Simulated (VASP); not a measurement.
Co, 2 atoms in the cell. The structure is hexagonal, space group P6_3/mmc (No. 194). Conventional cell: a = 2.400 Å, b = 2.400 Å, c = 3.866 Å, α = 90.00°, β = 90.00°, γ = 120.00°. Within 3.1 Å of Co (site symmetry -6m2) lie 12 Co at 2.38 to 2.40 Å. 

| Property | Result |
| --- | --- |
| Program | VASP 6.6.1 |
| Task | single point |
| Functional | LDA |
| Potentials or basis | VASP PAW LDA potentials, release 64 (Co) |
| Cutoff | 600 eV |
| k mesh | 15 × 15 × 8 |
| Occupations | gaussian, width 0.3 eV |
| Spin | no spin polarisation |
| Dipole correction | no |
| Further INCAR settings | ALGO = Normal; EDIFF = 1e-06; NBANDS = 16 |

Potentials or basis: VASP PAW LDA potentials, release 64 (Co).

Run with:

```console
$ cat potpaw_LDA.64/Co/POTCAR > POTCAR
$ mpirun -np 1 vasp_std > vasp.out
```

Hardware: 1 thread of Intel(R) Xeon(R) Processor (Emerald Rapids) (shared host).

Task: How long does it take, and how much memory?

Result: Wall time 32 s on 1 thread of Intel(R) Xeon(R) Processor (Emerald Rapids), on a shared host, peak memory 0.16 GiB. Counts: scf iterations 12, k points 135.
